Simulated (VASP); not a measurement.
A run of VASP 6.6.1 is set up as follows.

The input INCAR:

```
ALGO = Normal
EDIFF = 1E-6
ENCUT = 600
GGA = PE
GGA_COMPAT = F
ISIF = 2
ISMEAR = 0
LASPH = T
LCHARG = F
LREAL = F
LWAVE = F
NBANDS = 41
NELM = 120
PREC = Accurate
SIGMA = 0.2
```

The input KPOINTS:

```
k-points
0
Gamma
  5 5 2
```

Contents of POSCAR:

```
Ru2C
1.0
    3.3556562302     -0.0000000026      0.0000000000
   -1.6778281128      2.9060835431      0.0000000000
    0.0000000000      0.0000000000      8.1699782466
Ru C
4 2
Direct
    0.3333333333      0.6666666667      0.7499882923
    0.6666666667      0.3333333333      0.2500117077
    0.0000000000      0.0000000000      0.5000000000
    0.0000000000      0.0000000000      0.0000000000
    0.0000000000      0.0000000000      0.7500054332
    0.0000000000      0.0000000000      0.2499945668
```

Potentials or basis: VASP PAW PBE potentials, release 64 (Ru_pv, C).

Run with:

```bash
$ cat potpaw_PBE.64/Ru_pv/POTCAR potpaw_PBE.64/C/POTCAR > POTCAR
$ mpirun -np 1 vasp_std > vasp.out
```

Q: Estimate the pressure.

A: -0.2 GPa.

Q: Estimate the band gap on the k mesh.

A: Zero (bands 32 and 33 overlap by 0.27 eV).

Caveat: the k points lie up to 0.43 Å⁻¹ apart.

Run time: the PBE single point behind this (6 atoms in its input) took 72 s of wall time on one MPI rank of Intel Xeon (Emerald Rapids). The host was shared with other jobs, which can slow a run.
